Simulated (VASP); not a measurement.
# H2CS3 in VASP: further runs

H2CS3 is run at these levels: PBE+D3(BJ); tasks: single point.

Program: VASP 6.6.1. These are calculated values, not measurements. Logs are shortened: lines on timing, memory, paths and dates and some standing lists are left out, and cuts for length are marked.

**1. The cell of the first run**

The cell holds a disordered packing, 36 atoms: a = 9.158 Å, b = 9.158 Å, c = 9.158 Å, α = 90.00°, β = 90.00°, γ = 90.00°.

**2. Single point, PBE+D3(BJ)**

Contents of INCAR:

```
SYSTEM = H2CS3
ALGO = Normal ; EDIFF = 1E-6
ENCUT = 520 ; GGA = PE
GGA_COMPAT = .False. ; ISIF = 2
ISMEAR = -1 ; IVDW = 12
LASPH = .True. ; LCHARG = .False.
LREAL = Auto ; LWAVE = .False.
NBANDS = 96 ; NELM = 120
PREC = Accurate ; SIGMA = 0.05
```

Contents of KPOINTS:

```
k-points
0
Gamma
  1 1 1
  0 0 0
```

Contents of POSCAR:

```
H2CS3
1.0
    9.1577140000      0.0000000000      0.0000000000
    0.0000000000      9.1577140000      0.0000000000
    0.0000000000      0.0000000000      9.1577140000
S H C
18 12 6
Direct
    0.2797859815      0.3632675141      0.6490702811
    0.0654420961      0.1252605181      0.4310901170
    0.8617216043      0.4517830542      0.1676510098
    0.9297298431      0.3009812274      0.7736974533
    0.5315955488      0.2746427766      0.9155341606
    0.4025567953      0.8816610783      0.6592365737
    0.5422969095      0.7627121790      1.0906652031
    0.7514648306      0.7649398092      0.8159132290
    0.7117060000      0.2244992582      0.4764071033
    0.4878946864      0.0916495099      0.2580775071
    0.2362161561      0.7460267923      0.3572179695
    0.3018111288      0.4572538518      0.1835174149
    0.8337015111      0.8240266075      0.3669474718
    0.5877776921      0.6055878137      0.4666994405
   -0.1113378295      0.0147198307      1.0608215107
    0.2066563773      0.0500343208      0.9575097017
    0.1369555765      0.6393844577      0.9446353096
    0.0510716976      0.7242746388      0.6242605960
    0.1795863029      0.3298312221      0.5457038733
    0.3649382368      0.2442858556      0.6268267386
    0.0116732189      0.0849666194      0.2986553194
    0.1917072317      0.1447413623      0.3710860593
    0.8111412957      0.5880943650      0.1444137696
    0.9269016263      0.4601585068      0.0327046684
    0.9079230908      0.4013665419      0.6708333543
    0.8009204044      0.3419412312      0.8490656074
    0.4041947586      0.3334565810      0.8701516558
    0.4944137806      0.1497207709      0.8517955464
    0.2853441372      0.9301338740      0.5874719390
    0.4868463898      0.9181985810      0.5453762806
    0.6428132610      0.7648087721      0.9519952250
    0.6085579873      0.1612083540      0.3591835255
    0.2633408294      0.5939691936      0.2808233583
    0.7033851461      0.7155606738      0.4155403849
    0.0470750670      0.0337420452      1.0021605829
    0.1002870367      0.6934481684      0.7886247594
```

Potentials or basis: VASP PAW PBE potentials, release 64 (S, H, C).

The run is started by

```console
$ cat potpaw_PBE.64/S/POTCAR potpaw_PBE.64/H/POTCAR potpaw_PBE.64/C/POTCAR > POTCAR
$ mpirun -np 1 vasp_gam > vasp.out
```

OUTCAR:

```text
SYSTEM = H2CS3
   EDIFF = 1E-6
   ENCUT = 520
   GGA = PE
   ISIF = 2
   ISMEAR = -1
   IVDW = 12
   LASPH = .True.
   LREAL = Auto
   NELM = 120
   PREC = Accurate
 IVDW          = 12

 ion  position               nearest neighbor table
   1  0.280  0.363  0.649-  19 1.35  20 1.36
   2  0.065  0.125  0.431-  22 1.29  21 1.36
   3  0.862  0.452  0.168-  23 1.35  24 1.37
   4  0.930  0.301  0.774-  25 1.33  26 1.42
   5  0.532  0.275  0.916-  28 1.33  27 1.35
   6  0.403  0.882  0.659-  29 1.33  30 1.34
   7  0.542  0.763  0.091-  31 1.57
   8  0.751  0.765  0.816-  31 1.59
   9  0.712  0.224  0.476-  32 1.54
  10  0.488  0.092  0.258-  32 1.58
  11  0.236  0.746  0.357-  33 1.58
  12  0.302  0.457  0.184-  33 1.58
[... 16 lines left out ...]
  29  0.285  0.930  0.587-   6 1.33
  30  0.487  0.918  0.545-   6 1.34
  31  0.643  0.765  0.952-   7 1.57   8 1.59
  32  0.609  0.161  0.359-   9 1.54  10 1.58
  33  0.263  0.594  0.281-  12 1.58  11 1.58
  34  0.703  0.716  0.416-  14 1.53  13 1.62
  35  0.047  0.034  0.002-  16 1.52  15 1.56
  36  0.100  0.693  0.789-  17 1.55  18 1.60

  LATTYP: Found a simple cubic cell.
 ALAT       =     9.1577140000

  Lattice vectors:

 A1 = (   9.1577140000,   0.0000000000,   0.0000000000)
 A2 = (   0.0000000000,   9.1577140000,   0.0000000000)
 A3 = (   0.0000000000,   0.0000000000,   9.1577140000)

Analysis of symmetry for initial positions (statically):
=====================================================================
 Subroutine PRICEL returns:
 Original cell was already a primitive cell.

 Routine SETGRP: Setting up the symmetry group for a
 simple cubic supercell.

 Subroutine GETGRP returns: Found  1 space group operations
 (whereof  1 operations were pure point group operations)
 out of a pool of 48 trial point group operations.

The static configuration has the point symmetry C_1 .

Analysis of symmetry for dynamics (positions and initial velocities):
=====================================================================
 Subroutine PRICEL returns:
 Original cell was already a primitive cell.

 Routine SETGRP: Setting up the symmetry group for a
 simple cubic supercell.

 Subroutine GETGRP returns: Found  1 space group operations
 (whereof  1 operations were pure point group operations)
 out of a pool of 48 trial point group operations.

The dynamic configuration has the point symmetry C_1 .

 Subroutine INISYM returns: Found  1 space group operations
 (whereof  1 operations are pure point group operations),
 and found     1 'primitive' translations

----------------------------------------------------------------------------------------

                                     Primitive cell

  volume of cell :     768.0000

  direct lattice vectors                    reciprocal lattice vectors
     9.157714000  0.000000000  0.000000000     0.109197557  0.000000000  0.000000000
     0.000000000  9.157714000  0.000000000     0.000000000  0.109197557  0.000000000
     0.000000000  0.000000000  9.157714000     0.000000000  0.000000000  0.109197557

  length of vectors
     9.157714000  9.157714000  9.157714000     0.109197557  0.109197557  0.109197557

  position of ions in fractional coordinates (direct lattice)
     0.279785981  0.363267514  0.649070281
     0.065442096  0.125260518  0.431090117
     0.861721604  0.451783054  0.167651010
     0.929729843  0.300981227  0.773697453
     0.531595549  0.274642777  0.915534161
     0.402556795  0.881661078  0.659236574
[... 28 lines left out ...]
     0.047075067  0.033742045  0.002160583
     0.100287037  0.693448168  0.788624759

  ion indices of the primitive-cell ions
   primitive index   ion index
                 1           1
                 2           2
                 3           3
                 4           4
                 5           5
                 6           6
[... 28 lines left out ...]
                35          35
                36          36

----------------------------------------------------------------------------------------

 KPOINTS: k-points

Automatic generation of k-mesh.
 Grid dimensions read from file:
 generate k-points for:    1    1    1

 Generating k-lattice:

  Cartesian coordinates                     Fractional coordinates (reciprocal lattice)
     0.109197557  0.000000000  0.000000000     1.000000000  0.000000000  0.000000000
     0.000000000  0.109197557  0.000000000     0.000000000  1.000000000  0.000000000
     0.000000000  0.000000000  0.109197557     0.000000000  0.000000000  1.000000000

  Length of vectors
     0.109197557  0.109197557  0.109197557

  Shift w.r.t. Gamma in fractional coordinates (k-lattice)
     0.000000000  0.000000000  0.000000000

 Subroutine IBZKPT returns following result:
 ===========================================

 Found      1 irreducible k-points:

 Following reciprocal coordinates:
            Coordinates               Weight
  0.000000  0.000000  0.000000      1.000000
   k-points           NKPTS =      1   k-points in BZ     NKDIM =      1   number of bands    NBANDS=     96
   number of dos      NEDOS =    301   number of ions     NIONS =     36
   total plane-waves  NPLWV = 343000
   dimension x,y,z NGX =    70 NGY =   70 NGZ =   70
   dimension x,y,z NGXF=   140 NGYF=  140 NGZF=  140
   ions per type =              18  12   6
   NGX,Y,Z   is equivalent  to a cutoff of  12.71, 12.71, 12.71 a.u.
   NGXF,Y,Z  is equivalent  to a cutoff of  25.42, 25.42, 25.42 a.u.
 SYSTEM =  H2CS3
   PREC   = accura    normal or accurate (medium, high low for compatibility)
   ISTART =      0    job   : 0-new  1-cont  2-samecut
   ICHARG =      2    charge: 1-file 2-atom 10-const
   ISPIN  =      1    spin polarized calculation?
   LNONCOLLINEAR =      F non collinear calculations
   LSORBIT =      F    spin-orbit coupling
   LASPH  =      T    aspherical Exc in radial PAW
   ENCUT  =  520.0 eV  38.22 Ry    6.18 a.u.  17.03 17.03 17.03*2*pi/ulx,y,z
   NELM   =    120;   NELMIN=  2; NELMDL= -5     # of ELM steps
   EDIFF  = 0.1E-05   stopping-criterion for ELM
   LREAL  =      T    real-space projection
   EDIFFG = 0.1E-04   stopping-criterion for IOM
   NSW    =      0    number of steps for IOM
   IBRION =     -1    ionic relax: 0-MD 1-quasi-New 2-CG
   NFREE  =      0    steps in history (QN), initial steepest desc. (CG)
   ISIF   =      2    stress and relaxation
   ISYM   =      2    0-nonsym 1-usesym 2-fastsym
   POTIM  = 0.5000    time-step for ionic-motion
   TEBEG  =    0.0;   TEEND  =   0.0 temperature during run
   PSTRESS=    0.0 pullay stress
   NELECT =     144.0000    total number of electrons
   NUPDOWN=      -1.0000    fix difference up-down
   EMIN   =  10.00;   EMAX   =-10.00  energy-range for DOS
   EFERMI =   0.00;   METHOD = LEGACY
   ISMEAR =    -1;   SIGMA  =   0.05  broadening in eV -4-tet -1-fermi 0-gaus
   EFERMI_NEDOS =   21; number of points for ismear=-14 and -15
   IALGO  =     38    algorithm
   IMIX   =      4    mixing-type and parameters
     AMIX     =   0.40;   BMIX     =  1.00
     AMIX_MAG =   1.60;   BMIX_MAG =  1.00
  volume/ion in A,a.u.               =      21.33       143.96
  Fermi-wavevector in a.u.,A,eV,Ry     =   0.937005  1.770683 11.945622  0.877978
  Thomas-Fermi vector in A             =   2.064072
   LORBIT       =      0    0 simple, 1 ext, 2 COOP (PROOUT), +10 PAW based schemes
   GGA     = PE    functional components
   LHFCALC =     F    Hartree Fock is set to
   AEXX    =    0.0000 exact exchange contribution
   IVDW    =    12    specifies the selected vdW correction
   LEPSILON=     F    determine dielectric tensor
   LRPA    =     F    only Hartree local field effects (RPA)
 non-spin polarized calculation
  energy-cutoff  :      520.00
  volume of cell :      768.00
 maximum number of plane-waves:     10240
 NGX is ok and might be reduce to    70
   NGX = 35   NGY = 35   NGZ = 35

 number of electron     143.9999998 magnetization

 Free energy of the ion-electron system (eV)
  ---------------------------------------------------
  ext. energy  EPLUGINS =         0.00000000
  ---------------------------------------------------
  free energy    TOTEN  =      -166.08883180 eV

  energy without entropy =     -166.08883180  energy(sigma->0) =     -166.08883180

 E-fermi :   0.7533     XC(G=0):  -7.2247

 val. band max:       -0.4891460046   @ k =   0.0000   0.0000   0.0000
 cond. band min:       2.1613610251   @ k =   0.0000   0.0000   0.0000
 fundamental gap:      2.6505070297
 Fermi energy:         0.7533103102

 k-point     1 :       0.0000    0.0000    0.0000
  band No.  band energies     occupation
      1     -16.1202      2.00000
      2     -15.9563      2.00000
      3     -15.8957      2.00000
      4     -15.8125      2.00000
      5     -15.7065      2.00000
      6     -15.6593      2.00000
[... 76 lines left out ...]
     83       2.9403      0.00000
     84       3.0090      0.00000
 [bands above 84 left out]

------------------------ aborting loop because EDIFF is reached ----------------------------------------

 Edisp (eV)   -4.20800

 E8    (eV) :    -1.3768

  FORCE on cell =-STRESS in cart. coord.  units (eV):
  Direction    XX          YY          ZZ          XY          YZ          ZX
  --------------------------------------------------------------------------------------
  -------------------------------------------------------------------------------------
  Total       2.52193    -2.01168    -1.83838     1.11492    -0.32115     1.99556
  in kB       5.26117    -4.19670    -3.83516     2.32592    -0.66996     4.16308
  external pressure =       -0.92 kB  Pullay stress =        0.00 kB

 VOLUME and BASIS-vectors are now :
 -----------------------------------------------------------------------------
  energy-cutoff  :      520.00
  volume of cell :      768.00
      direct lattice vectors                 reciprocal lattice vectors
     9.157714000  0.000000000  0.000000000     0.109197557  0.000000000  0.000000000
     0.000000000  9.157714000  0.000000000     0.000000000  0.109197557  0.000000000
     0.000000000  0.000000000  9.157714000     0.000000000  0.000000000  0.109197557

 POSITION                                       TOTAL-FORCE (eV/Angst)
 -----------------------------------------------------------------------------------
      2.56220      3.32670      5.94400         0.281334      0.199672     -0.006083
      0.59930      1.14710      3.94780        -1.464677     -0.411426      0.433393
      7.89140      4.13730      1.53530         0.210367      0.139484     -0.623086
      8.51420      2.75630      7.08530        -0.938722      0.059265      1.064539
      4.86820      2.51510      8.38420         0.223982      0.441494      0.268741
      3.68650      8.07400      6.03710         0.278354      0.127293      0.352705
[... 28 lines left out ...]
      0.43110      0.30900      0.01979        -1.075719     -0.135315      0.702473
      0.91840      6.35040      7.22200        -0.704804     -0.221793     -1.582430
 -----------------------------------------------------------------------------------
    total drift:                                0.012411     -0.010865      0.000220

  FREE ENERGIE OF THE ION-ELECTRON SYSTEM (eV)
  ---------------------------------------------------
  free  energy   TOTEN  =      -170.2968285984 eV

  energy  without entropy=     -170.2968285984  energy(sigma->0) =     -170.29682860
```

Wall time 3.3 min (1 thread of Intel Xeon 8481C, shared host); peak memory 0.64 GiB.

Results:

```
Free energy                : -170.2968 eV
Pressure                   : -0.1 GPa
Largest force              : 2.855 eV/Å
Band gap on the k mesh     : 2.65 eV
Dispersion energy per atom : -0.117 eV
```

Forces on the atoms (eV/Å):
```
S    0.281  0.200 -0.006
S   -1.465 -0.411  0.433
S    0.210  0.139 -0.623
S   -0.939  0.059  1.065
S    0.224  0.441  0.269
S    0.278  0.127  0.353
S    0.318 -0.041 -0.799
S   -1.217 -0.061  1.307
S    0.503  0.221  0.218
S    0.530  0.343  0.299
S    0.049 -1.183 -0.670
S   -0.240  0.480  0.898
S   -1.788 -1.196  0.572
S   -0.535 -0.491  0.150
S   -0.213  0.174 -0.110
S    1.336  0.159 -0.530
S    0.250  0.314  0.118
S    0.462 -0.119  1.685
H    0.047 -0.089 -0.036
H   -0.231  0.062 -0.199
H   -0.146  0.083  0.115
H    1.757  0.281 -0.672
H   -0.119  0.024  0.202
H   -0.109 -0.282  0.450
H   -0.058  0.398 -0.283
H    0.923 -0.407 -0.749
H   -0.069  0.168  0.081
H    0.030 -0.603 -0.299
H   -0.402  0.201 -0.020
H    0.279  0.069 -0.119
C    0.587 -0.119 -0.717
C   -1.260 -0.596 -0.310
C    0.225  0.435 -0.518
C    2.282  1.576 -0.675
C   -1.076 -0.135  0.702
C   -0.705 -0.222 -1.582
```

Levels at points of the mesh, in eV from the valence-band top:
```
           k point  band 69  band 70  band 71  band 72  band 73  band 74  band 75  band 76
(0.00, 0.00, 0.00)    -0.37    -0.26    -0.10     0.00     2.65     2.72     2.74     2.85
```

Caveat: the k points lie up to 0.69 Å⁻¹ apart.

**3. Single point, PBE+D3(BJ)**

This run uses another cell than the first one, of 15.42 Å³/atom.

Contents of INCAR:

```
PREC     = Accurate       # precision mode
ENCUT    = 520            # plane-wave cutoff, eV
EDIFF    = 1E-6           # SCF threshold, eV
ISMEAR   = -1             # smearing method
SIGMA    = 0.05           # smearing width, eV
LREAL    = Auto         
LASPH    = T              # aspherical terms in the spheres
NELM     = 120            # most SCF steps
ALGO     = Normal         # electronic algorithm
ISIF     = 2              # what is computed and relaxed
LWAVE    = F              # write WAVECAR
LCHARG   = T              # write CHGCAR
GGA      = PE             # functional
IVDW     = 12             # dispersion correction
LELF     = T              # ELF
LVHAR    = T            
NBANDS   = 96             # bands
GGA_COMPAT= F
```

Contents of KPOINTS:

```
regular mesh
0
Gamma
  1 1 1
```

Contents of POSCAR:

```
H2CS3
1.0
    8.3355960000      0.0000000000      0.0000000000
    0.0000000000      8.0988970000      0.0000000000
    0.0000000000      0.0000000000      8.2224830000
S H C
18 12 6
Direct
    0.3185854977      0.3773970702      0.6939752870
    0.0828734982      0.1823087761      0.4201650523
    0.8749104443      0.4287497421      0.1724783134
    0.9848845841      0.3398363999      0.7585056728
    0.5866647088      0.3023621612      0.9057483001
    0.4428597547      0.9100251553      0.6640816405
    0.5032273637      0.6962799996      1.0826291766
    0.7390953208      0.6631026422      0.7958301647
    0.7375357443      0.2541457189      0.4726309559
    0.4809014256      0.0718986795      0.2748561475
    0.1910001396      0.7624988934      0.3020863649
    0.2706705075      0.3933498599      0.2163944881
    0.8268155031      0.8614629869      0.3576413597
    0.6023924384      0.5878331333      0.4755862676
   -0.1427372440      0.0205953971      0.9930090461
    0.2192044816      0.0903950254      0.9601114408
    0.1591367912      0.6688935543      0.9608289856
    0.0830054624      0.8065295805      0.6239112930
    0.2053842341      0.3786688484      0.5608768057
    0.4530089990      0.3862501276      0.6030173611
    0.0080618111      0.0633913482      0.3081186060
    0.2422142340      0.1049031739      0.3979090015
    0.9277680924      0.5854994822      0.1198907921
    0.9259565843      0.3796442898      0.0208331230
    0.9608671054      0.4744349755      0.6645681116
    0.8352012262      0.3269210610      0.8134282552
    0.4574238003      0.3723963893      0.9731975122
    0.5253133669      0.1502056391      0.8579160334
    0.3424230253      1.0371659252      0.6415337070
    0.5801144873      1.0058283245      0.6281922383
    0.6256301289      0.6880196155      0.9410296136
    0.6246823862      0.1382904363      0.3813933091
    0.2468569734      0.5775107400      0.2656861680
    0.7115747932      0.7100966959      0.3757137595
    0.0338068208      0.0758498349      0.9954292396
    0.1039637718      0.7224934457      0.7901384533
```

Potentials or basis: VASP PAW PBE potentials, release 64 (S, H, C).

The run is started by

```console
$ cat potpaw_PBE.64/S/POTCAR potpaw_PBE.64/H/POTCAR potpaw_PBE.64/C/POTCAR > POTCAR
$ mpirun -np 1 vasp_gam > vasp.out
```

It took 2.2 min on 1 thread of Intel Xeon 8481C, shared host; peak memory 0.49 GiB.

The run converged. Its results:

| Quantity | Value |
| --- | --- |
| Free energy | -167.2025 eV |
| Pressure | 3.2 GPa |
| Largest force | 3.140 eV/Å |
| Band gap on the k mesh | 2.01 eV |
| Dispersion energy per atom | -0.168 eV |

Forces in eV/Å, atoms in the order of the input:
```
S   -1.023  0.008 -1.305
S    0.328 -2.858 -1.258
S    0.369  1.485 -1.091
S    0.461 -0.205 -0.105
S    0.655 -1.035 -0.206
S    1.214  0.539  0.176
S    0.325  0.303 -0.215
S    0.774  0.245 -0.418
S    1.271  0.419  1.249
S    0.419 -0.178  0.295
S    0.543 -1.527 -0.042
S    0.043  1.206  0.167
S   -0.032 -0.490 -0.353
S   -0.079  0.347 -0.877
S   -1.026  0.047  0.344
S   -0.772 -0.010  0.667
S    0.025 -0.543 -0.038
S   -0.411  0.401 -0.670
H    1.394  0.233  0.919
H   -0.280 -0.203 -0.197
H    1.029  1.588  1.024
H   -1.184  0.680  0.122
H   -0.409 -0.892  0.606
H   -0.049 -0.089  0.462
H   -0.187 -0.015  0.126
H   -0.754  0.153 -0.093
H   -0.380 -0.090  0.093
H   -0.094  0.690  0.312
H   -0.015  0.339 -0.108
H   -1.054 -0.721  0.293
C   -0.544 -0.073  0.570
C   -1.978 -0.480 -1.641
C   -0.482  0.446  0.683
C   -0.222  0.218  0.991
C    1.787 -0.551 -0.796
C    0.339  0.613  0.311
```

Stress tensor (GPa, compression positive):
```
 3.25  0.20 -0.45
 0.20  1.76 -1.10
-0.45 -1.10  4.74
```

Levels at points of the mesh, in eV from the valence-band top:
| k point | band 68 | band 69 | band 70 | band 71 | band 72 | band 73 | band 74 | band 75 | band 76 | band 77 |
| --- | --- | --- | --- | --- | --- | --- | --- | --- | --- | --- |
| (0.00, 0.00, 0.00) | -0.69 | -0.56 | -0.37 | -0.19 | 0.00 | 2.01 | 2.13 | 2.21 | 2.39 | 2.50 |

Caveat: the k points lie up to 0.78 Å⁻¹ apart; the atoms stand as in a frame of molecular dynamics.
